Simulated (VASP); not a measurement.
# CaO (Fm-3m) in VASP: further runs

CaO is run at these levels: PBE; tasks: single point.

All numbers are computed with VASP 6.6.1; they aren't measurements. Logs are shortened: lines on timing, memory, paths and dates and some standing lists are left out, and cuts for length are marked.

### Step 1. The cell of the first run

Symmetry: Fm-3m, No. 225, cubic system. Conventional cell: a = 4.831 Å, b = 4.831 Å, c = 4.831 Å, α = 90.00°, β = 90.00°, γ = 90.00°. Within 3.2 Å of Ca (site symmetry m-3m) lie 6 O at 2.42 Å. O (site symmetry m-3m) has 6 Ca at 2.42 Å within 3.2 Å.

### Step 2. Single point, PBE

Contents of INCAR:

```
  PREC = Accurate
  ENCUT = 600
  EDIFF = 1E-6
  ISMEAR = 0
  SIGMA = 0.02
  LREAL = False
  LASPH = True
  NELM = 120
  ALGO = Normal
  ISIF = 2
  LWAVE = False
  LCHARG = False
  GGA = PE
  NBANDS = 15
  GGA_COMPAT = False
```

Contents of KPOINTS:

```
Automatic mesh
0
Gamma
  8 8 8
```

Contents of POSCAR:

```
CaO
1.0
    0.0000000000      2.4153651019      2.4153651019
    2.4153651019      0.0000000000      2.4153651019
    2.4153651019      2.4153651019      0.0000000000
Ca O
1 1
Direct
    0.0000000000      0.0000000000      0.0000000000
    0.5000000000      0.5000000000      0.5000000000
```

Potentials or basis: VASP PAW PBE potentials, release 64 (Ca_sv, O).

On the command line:

```
$ cat potpaw_PBE.64/Ca_sv/POTCAR potpaw_PBE.64/O/POTCAR > POTCAR
$ mpirun -np 1 vasp_std > vasp.out
```

OUTCAR:

```text
PREC = Accurate
   ENCUT = 600
   EDIFF = 1E-6
   ISMEAR = 0
   LREAL = False
   LASPH = True
   NELM = 120
   ISIF = 2
   GGA = PE

 ion  position               nearest neighbor table
   1  0.000  0.000  0.000-   2 2.42   2 2.42   2 2.42   2 2.42   2 2.42   2 2.42
   2  0.500  0.500  0.500-   1 2.42   1 2.42   1 2.42   1 2.42   1 2.42   1 2.42

  LATTYP: Found a face centered cubic cell.
 ALAT       =     4.8307302038

  Lattice vectors:

 A1 = (   0.0000000000,   2.4153651019,   2.4153651019)
 A2 = (   2.4153651019,   0.0000000000,   2.4153651019)
 A3 = (   2.4153651019,   2.4153651019,   0.0000000000)

Analysis of symmetry for initial positions (statically):
=====================================================================
 Subroutine PRICEL returns:
 Original cell was already a primitive cell.

 Routine SETGRP: Setting up the symmetry group for a
 face centered cubic supercell.

 Subroutine GETGRP returns: Found 48 space group operations
 (whereof 48 operations were pure point group operations)
 out of a pool of 48 trial point group operations.

The static configuration has the point symmetry O_h .

Analysis of symmetry for dynamics (positions and initial velocities):
=====================================================================
 Subroutine PRICEL returns:
 Original cell was already a primitive cell.

 Routine SETGRP: Setting up the symmetry group for a
 face centered cubic supercell.

 Subroutine GETGRP returns: Found 48 space group operations
 (whereof 48 operations were pure point group operations)
 out of a pool of 48 trial point group operations.

The dynamic configuration has the point symmetry O_h .

 Subroutine INISYM returns: Found 48 space group operations
 (whereof 48 operations are pure point group operations),
 and found     1 'primitive' translations

----------------------------------------------------------------------------------------

                                     Primitive cell

  volume of cell :      28.1824

  direct lattice vectors                    reciprocal lattice vectors
     0.000000000  2.415365102  2.415365102    -0.207008042  0.207008042  0.207008042
     2.415365102  0.000000000  2.415365102     0.207008042 -0.207008042  0.207008042
     2.415365102  2.415365102  0.000000000     0.207008042  0.207008042 -0.207008042

  length of vectors
     3.415842085  3.415842085  3.415842085     0.358548446  0.358548446  0.358548446

  position of ions in fractional coordinates (direct lattice)
     0.000000000  0.000000000  0.000000000
     0.500000000  0.500000000  0.500000000

  ion indices of the primitive-cell ions
   primitive index   ion index
                 1           1
[... 86 lines left out ...]
   EMIN   =  10.00;   EMAX   =-10.00  energy-range for DOS
   EFERMI =   0.00;   METHOD = LEGACY
   ISMEAR =     0;   SIGMA  =   0.02  broadening in eV -4-tet -1-fermi 0-gaus
   EFERMI_NEDOS =   21; number of points for ismear=-14 and -15
   IALGO  =     38    algorithm
   IMIX   =      4    mixing-type and parameters
     AMIX     =   0.40;   BMIX     =  1.00
     AMIX_MAG =   1.60;   BMIX_MAG =  1.00
  volume/ion in A,a.u.               =      14.09        95.09
  Fermi-wavevector in a.u.,A,eV,Ry     =   1.355570  2.561656 25.001668  1.837571
  Thomas-Fermi vector in A             =   2.482647
   LORBIT       =      0    0 simple, 1 ext, 2 COOP (PROOUT), +10 PAW based schemes
   GGA     = PE    functional components
   LHFCALC =     F    Hartree Fock is set to
   AEXX    =    0.0000 exact exchange contribution
   IVDW    =     0    specifies the selected vdW correction
   LEPSILON=     F    determine dielectric tensor
   LRPA    =     F    only Hartree local field effects (RPA)
 non-spin polarized calculation
 Gauss-broadening in eV      SIGMA  =   0.02
  energy-cutoff  :      600.00
  volume of cell :       28.18
 maximum number of plane-waves:       960
   NGX = 13   NGY = 13   NGZ = 13

 number of electron      15.9999999 magnetization

 Free energy of the ion-electron system (eV)
  ---------------------------------------------------
  ext. energy  EPLUGINS =         0.00000000
  ---------------------------------------------------
  free energy    TOTEN  =       -12.80757781 eV

  energy without entropy =      -12.80757781  energy(sigma->0) =      -12.80757781

 E-fermi :   2.3440     XC(G=0): -10.4017

 val. band max:        2.2636991157   @ k =   0.0000   0.0000   0.0000
 cond. band min:       5.9037278115   @ k =   0.5000   0.5000   0.0000
 fundamental gap:      3.6400286958
 Fermi energy:         2.3440203555

 k-point     1 :       0.0000    0.0000    0.0000
  band No.  band energies     occupation
      1     -35.4354      2.00000
      2     -16.2102      2.00000
      3     -16.2102      2.00000
      4     -16.2102      2.00000
      5     -13.2396      2.00000
      6       2.2637      2.00000
      7       2.2637      2.00000
      8       2.2637      2.00000
      9       6.8555      0.00000
     10       8.4519      0.00000
     11       8.4519      0.00000
     12       8.4519      0.00000
     13       9.9294      0.00000
     14       9.9294      0.00000
[... 401 lines left out ...]
      2     -17.0442      2.00000
      3     -16.4371      2.00000
      4     -16.3295      2.00000
      5     -12.3677      2.00000
      6       0.2366      2.00000
      7       1.1504      2.00000
      8       1.2288      2.00000
      9       8.9527      0.00000
     10       9.0319      0.00000
     11      10.9312      0.00000
     12      11.0876      0.00000
     13      12.3504      0.00000
     14      14.0351      0.00000
     15      15.8967      0.00000

 [... further k-points ...]

------------------------ aborting loop because EDIFF is reached ----------------------------------------

  FORCE on cell =-STRESS in cart. coord.  units (eV):
  Direction    XX          YY          ZZ          XY          YZ          ZX
  --------------------------------------------------------------------------------------
  -------------------------------------------------------------------------------------
  Total        0.0768093      0.0768093      0.0768093     -0.0000000     -0.0000000      0.0000000
  in kB        4.3666266      4.3666266      4.3666266     -0.0000000     -0.0000000      0.0000000
  external PRESSURE =       4.3666266 kB  Pullay stress =       0.0000000 kB

 VOLUME and BASIS-vectors are now :
 -----------------------------------------------------------------------------
  energy-cutoff  :      600.00
  volume of cell :       28.18
      direct lattice vectors                 reciprocal lattice vectors
     0.000000000  2.415365102  2.415365102    -0.207008042  0.207008042  0.207008042
     2.415365102  0.000000000  2.415365102     0.207008042 -0.207008042  0.207008042
     2.415365102  2.415365102  0.000000000     0.207008042  0.207008042 -0.207008042

 POSITION                                       TOTAL-FORCE (eV/Angst)
 -----------------------------------------------------------------------------------
      0.00000      0.00000      0.00000         0.000000     -0.000000     -0.000000
      2.41537      2.41537      2.41537        -0.000000      0.000000      0.000000
 -----------------------------------------------------------------------------------
    total drift:                                0.000000      0.000000      0.000000

  FREE ENERGIE OF THE ION-ELECTRON SYSTEM (eV)
  ---------------------------------------------------
  free  energy   TOTEN  =       -12.8075778084 eV

  energy  without entropy=      -12.8075778084  energy(sigma->0) =      -12.80757781
```

OSZICAR:

```text
N       E                     dE             d eps       ncg     rms          rms(c)
DAV:   1     0.131970414639E+03    0.13197E+03   -0.91124E+03   870   0.122E+03
DAV:   2    -0.881051563683E+01   -0.14078E+03   -0.13228E+03  1080   0.304E+02
DAV:   3    -0.143573150663E+02   -0.55468E+01   -0.55079E+01  1011   0.622E+01
DAV:   4    -0.145155102265E+02   -0.15820E+00   -0.15795E+00  1257   0.899E+00
DAV:   5    -0.145168706982E+02   -0.13605E-02   -0.13605E-02  1005   0.863E-01    0.856E+00
DAV:   6    -0.128887792929E+02    0.16281E+01   -0.51635E+00   955   0.220E+01    0.364E+00
DAV:   7    -0.128111761676E+02    0.77603E-01   -0.41106E-01   968   0.665E+00    0.181E+00
DAV:   8    -0.128084292311E+02    0.27469E-02   -0.77577E-02  1108   0.303E+00    0.426E-01
DAV:   9    -0.128069308584E+02    0.14984E-02   -0.45401E-03   898   0.568E-01    0.112E-01
DAV:  10    -0.128076009066E+02   -0.67005E-03   -0.74551E-04  1003   0.244E-01    0.443E-02
DAV:  11    -0.128075777812E+02    0.23125E-04   -0.46920E-05  1088   0.824E-02    0.639E-03
DAV:  12    -0.128075778084E+02   -0.27234E-07   -0.77258E-06   968   0.242E-02
   1 F= -.12807578E+02 E0= -.12807578E+02  d E =-.654138E-11
```

Run time: 11 s. Hardware: 1 thread of AMD EPYC 7R13 (Zen 3), shared host; peak memory 0.13 GiB.

Results:

| Property | Result |
| --- | --- |
| Free energy | -12.8076 eV |
| Pressure | 0.4 GPa |
| Band gap on the k mesh | 3.64 eV (least direct gap 4.02 eV) |

Levels at points of the mesh, in eV from the valence-band top:
```
           k point  band 5  band 6  band 7  band 8  band 9  band 10  band 11  band 12
(0.00, 0.00, 0.00)  -15.50    0.00    0.00    0.00    4.59     6.19     6.19     6.19
(0.50, 0.00, 0.00)  -14.37   -2.60   -1.17   -1.17    6.98     8.27     8.27     8.39
(0.50, 0.50, 0.00)  -15.26   -1.31   -0.38   -0.38    3.64     7.93     8.81     9.43
```

A k mesh can miss the band edges.

### Step 3. Single point, PBE

Contents of INCAR:

```
SYSTEM = CaO
ALGO = Normal ; EDIFF = 1E-6
ENCUT = 600 ; GGA = PE
GGA_COMPAT = .False. ; ISIF = 2
ISMEAR = 0 ; LASPH = .True.
LCHARG = .False. ; LREAL = .False.
LWAVE = .False. ; NBANDS = 15
NELM = 120 ; PREC = Accurate
SIGMA = 0.02
```

Contents of KPOINTS:

```
k-points
0
Gamma
  8 8 8
  0 0 0
```

POSCAR is that of step 2.

Potentials or basis: VASP PAW PBE potentials, release 64 (Ca_sv, O).

On the command line:

```
$ cat potpaw_PBE.64/Ca_sv/POTCAR potpaw_PBE.64/O/POTCAR > POTCAR
$ mpirun -np 1 vasp_std > vasp.out
```

OUTCAR:

```text
SYSTEM = CaO
   EDIFF = 1E-6
   ENCUT = 600
   GGA = PE
   ISIF = 2
   ISMEAR = 0
   LASPH = .True.
   LREAL = .False.
   NELM = 120
   PREC = Accurate

 ion  position               nearest neighbor table
   1  0.000  0.000  0.000-   2 2.42   2 2.42   2 2.42   2 2.42   2 2.42   2 2.42
   2  0.500  0.500  0.500-   1 2.42   1 2.42   1 2.42   1 2.42   1 2.42   1 2.42

  LATTYP: Found a face centered cubic cell.
 ALAT       =     4.8307302038

  Lattice vectors:

 A1 = (   0.0000000000,   2.4153651019,   2.4153651019)
 A2 = (   2.4153651019,   0.0000000000,   2.4153651019)
 A3 = (   2.4153651019,   2.4153651019,   0.0000000000)

Analysis of symmetry for initial positions (statically):
=====================================================================
 Subroutine PRICEL returns:
 Original cell was already a primitive cell.

 Routine SETGRP: Setting up the symmetry group for a
 face centered cubic supercell.

 Subroutine GETGRP returns: Found 48 space group operations
 (whereof 48 operations were pure point group operations)
 out of a pool of 48 trial point group operations.

The static configuration has the point symmetry O_h .

Analysis of symmetry for dynamics (positions and initial velocities):
=====================================================================
 Subroutine PRICEL returns:
 Original cell was already a primitive cell.

 Routine SETGRP: Setting up the symmetry group for a
 face centered cubic supercell.

 Subroutine GETGRP returns: Found 48 space group operations
 (whereof 48 operations were pure point group operations)
 out of a pool of 48 trial point group operations.

The dynamic configuration has the point symmetry O_h .

 Subroutine INISYM returns: Found 48 space group operations
 (whereof 48 operations are pure point group operations),
 and found     1 'primitive' translations

----------------------------------------------------------------------------------------

                                     Primitive cell

[... 120 lines left out ...]
   LRPA    =     F    only Hartree local field effects (RPA)
 non-spin polarized calculation
 Gauss-broadening in eV      SIGMA  =   0.02
  energy-cutoff  :      600.00
  volume of cell :       28.18
 maximum number of plane-waves:       960
   NGX = 13   NGY = 13   NGZ = 13

 number of electron      15.9999999 magnetization

 Free energy of the ion-electron system (eV)
  ---------------------------------------------------
  ext. energy  EPLUGINS =         0.00000000
  ---------------------------------------------------
  free energy    TOTEN  =       -12.80757781 eV

  energy without entropy =      -12.80757781  energy(sigma->0) =      -12.80757781

 E-fermi :   2.3440     XC(G=0): -10.4017

 val. band max:        2.2636991157   @ k =   0.0000   0.0000   0.0000
 cond. band min:       5.9037278115   @ k =   0.5000   0.5000   0.0000
 fundamental gap:      3.6400286958
 Fermi energy:         2.3440203555

 k-point     1 :       0.0000    0.0000    0.0000
  band No.  band energies     occupation
      1     -35.4354      2.00000
      2     -16.2102      2.00000
      3     -16.2102      2.00000
      4     -16.2102      2.00000
      5     -13.2396      2.00000
      6       2.2637      2.00000
      7       2.2637      2.00000
      8       2.2637      2.00000
      9       6.8555      0.00000
     10       8.4519      0.00000
     11       8.4519      0.00000
     12       8.4519      0.00000
     13       9.9294      0.00000
     14       9.9294      0.00000
[... 401 lines left out ...]
      2     -17.0442      2.00000
      3     -16.4371      2.00000
      4     -16.3295      2.00000
      5     -12.3677      2.00000
      6       0.2366      2.00000
      7       1.1504      2.00000
      8       1.2288      2.00000
      9       8.9527      0.00000
     10       9.0319      0.00000
     11      10.9312      0.00000
     12      11.0876      0.00000
     13      12.3504      0.00000
     14      14.0351      0.00000
     15      15.8967      0.00000

 [... further k-points ...]

------------------------ aborting loop because EDIFF is reached ----------------------------------------

  FORCE on cell =-STRESS in cart. coord.  units (eV):
  Direction    XX          YY          ZZ          XY          YZ          ZX
  --------------------------------------------------------------------------------------
  -------------------------------------------------------------------------------------
  Total        0.0768093      0.0768093      0.0768093     -0.0000000     -0.0000000      0.0000000
  in kB        4.3666266      4.3666266      4.3666266     -0.0000000     -0.0000000      0.0000000
  external PRESSURE =       4.3666266 kB  Pullay stress =       0.0000000 kB

 VOLUME and BASIS-vectors are now :
 -----------------------------------------------------------------------------
  energy-cutoff  :      600.00
  volume of cell :       28.18
      direct lattice vectors                 reciprocal lattice vectors
     0.000000000  2.415365102  2.415365102    -0.207008042  0.207008042  0.207008042
     2.415365102  0.000000000  2.415365102     0.207008042 -0.207008042  0.207008042
     2.415365102  2.415365102  0.000000000     0.207008042  0.207008042 -0.207008042

 POSITION                                       TOTAL-FORCE (eV/Angst)
 -----------------------------------------------------------------------------------
      0.00000      0.00000      0.00000         0.000000     -0.000000     -0.000000
      2.41537      2.41537      2.41537        -0.000000      0.000000      0.000000
 -----------------------------------------------------------------------------------
    total drift:                                0.000000      0.000000      0.000000

  FREE ENERGIE OF THE ION-ELECTRON SYSTEM (eV)
  ---------------------------------------------------
  free  energy   TOTEN  =       -12.8075778084 eV

  energy  without entropy=      -12.8075778084  energy(sigma->0) =      -12.80757781
```

OSZICAR:

```text
N       E                     dE             d eps       ncg     rms          rms(c)
DAV:   1     0.131970414639E+03    0.13197E+03   -0.91124E+03   870   0.122E+03
DAV:   2    -0.881051563683E+01   -0.14078E+03   -0.13228E+03  1080   0.304E+02
DAV:   3    -0.143573150663E+02   -0.55468E+01   -0.55079E+01  1011   0.622E+01
DAV:   4    -0.145155102265E+02   -0.15820E+00   -0.15795E+00  1257   0.899E+00
DAV:   5    -0.145168706982E+02   -0.13605E-02   -0.13605E-02  1005   0.863E-01    0.856E+00
DAV:   6    -0.128887792929E+02    0.16281E+01   -0.51635E+00   955   0.220E+01    0.364E+00
DAV:   7    -0.128111761676E+02    0.77603E-01   -0.41106E-01   968   0.665E+00    0.181E+00
DAV:   8    -0.128084292311E+02    0.27469E-02   -0.77577E-02  1108   0.303E+00    0.426E-01
DAV:   9    -0.128069308584E+02    0.14984E-02   -0.45401E-03   898   0.568E-01    0.112E-01
DAV:  10    -0.128076009066E+02   -0.67005E-03   -0.74551E-04  1003   0.244E-01    0.443E-02
DAV:  11    -0.128075777812E+02    0.23125E-04   -0.46920E-05  1088   0.824E-02    0.639E-03
DAV:  12    -0.128075778084E+02   -0.27234E-07   -0.77258E-06   968   0.242E-02
   1 F= -.12807578E+02 E0= -.12807578E+02  d E =-.654138E-11
```

stdout:

```text
POSCAR found type information on POSCAR CaO
 POSCAR found :  2 types and       2 ions
 scaLAPACK will be used
 LDA part: xc-table for (Slater+PW92), standard interpolation
 POSCAR, INCAR and KPOINTS ok, starting setup
 FFT: planning ... GRIDC
 FFT: planning ... GRID_SOFT
 FFT: planning ... GRID
 WAVECAR not read
 entering main loop
```

Wall time 11 s (1 thread of AMD EPYC 7R13 (Zen 3), shared host); peak memory 0.13 GiB.

Results:

- Free energy: -12.8076 eV
- Pressure: 0.4 GPa
- Band gap on the k mesh: 3.64 eV (least direct gap 4.02 eV)
